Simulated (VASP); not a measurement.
A run of VASP 6.6.1 is set up as follows.

Contents of INCAR:

```
SYSTEM = SiGeS3
PREC = Accurate ; ENCUT = 500
EDIFF = 1E-7 ; ISMEAR = 0
SIGMA = 0.1 ; LREAL = .FALSE.
LASPH = .TRUE. ; NELM = 120
ALGO = Normal ; ISIF = 3
LWAVE = .FALSE. ; LCHARG = .FALSE.
GGA = PE ; IBRION = 2
NSW = 90 ; EDIFFG = -0.04
GGA_COMPAT = .FALSE. ; NELMIN = 4
```

KPOINTS

```
regular mesh
0
G
  6 4 4
  0 0 0
```

The input POSCAR:

```
SiGeS3
1.0
    3.4295863086      0.0000000000      0.0000000000
    0.0000000000      3.2599681872      5.9784246283
    0.0000000000     -3.2599681872      5.9784246283
Si Ge S
1 1 3
Direct
    0.0000000000      0.0591661359      0.0591661359
    0.5000000000      0.5622319947      0.5622319947
    0.5000000000      0.9454170798      0.9454170798
    0.0000000000      0.8966010710      0.4285836785
    0.0000000000      0.4285836785      0.8966010710
```

Potentials or basis: VASP PAW PBE potentials, release 64 (Si, Ge_d, S).

Launch:

```sh
$ cat potpaw_PBE.64/Si/POTCAR potpaw_PBE.64/Ge_d/POTCAR potpaw_PBE.64/S/POTCAR > POTCAR
$ mpirun -np 1 vasp_std > vasp.out
```

Problem. What does it give for the band gap on the k mesh?

Solution. 1.59 eV (least direct gap 1.74 eV).

Problem. Predict the space group after relaxing (to 0.1 Å).

Solution. Amm2 (No. 38).

Problem. Predict the relaxed cell.

Solution. a = 3.404 Å, b = 6.847 Å, c = 6.847 Å, α = 56.80°, β = 90.00°, γ = 90.00°.

Problem. Estimate the relaxed volume.

Solution. 26.70 Å³/atom.

Forces in eV/Å, atoms in the order of the input:
```
Si   0.000  0.000 -0.010
Ge   0.000  0.000  0.024
S    0.000  0.000  0.037
S    0.000  0.000 -0.026
S    0.000  0.000 -0.026
```

A k mesh can miss the band edges.

Run time: the PBE cell relaxation behind this (5 atoms in its input) took 9.8 min of wall time on one MPI rank of Intel Xeon 8259CL. The host was shared, so the time is rough.
